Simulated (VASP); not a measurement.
Hf7MgO15 (a cell with a defect), 23 atoms in the cell. The cell holds a defect, 23 atoms: a = 7.471 Å, b = 6.784 Å, c = 7.336 Å, α = 63.75°, β = 65.72°, γ = 61.72°. 

- Program: VASP 6.6.1
- Task: single point
- Functional: PBE
- Potentials or basis: VASP PAW PBE potentials, release 64 (Hf_pv, Mg, O)
- Cutoff: 520 eV
- k mesh: 1 × 1 × 1, shifted
- Occupations: fermi-dirac, width 0.01 eV
- Spin: no spin polarisation
- Dipole correction: no
- Further INCAR settings: ALGO = Normal; EDIFF = 1e-06; NBANDS = 98

Potentials or basis: VASP PAW PBE potentials, release 64 (Hf_pv, Mg, O).

Run with:

```bash
$ cat potpaw_PBE.64/Hf_pv/POTCAR potpaw_PBE.64/Mg/POTCAR potpaw_PBE.64/O/POTCAR > POTCAR
$ mpirun -np 1 vasp_std > vasp.out
```

Hardware: 1 thread of Intel(R) Xeon(R) Processor (Emerald Rapids), on a shared host.

Task: Estimate the wall time of this run.

Result: It took 120 s on 1 thread of Intel(R) Xeon(R) Processor (Emerald Rapids), on a shared host, peak memory 0.42 GiB. Counts: scf iterations 17, k points 2.
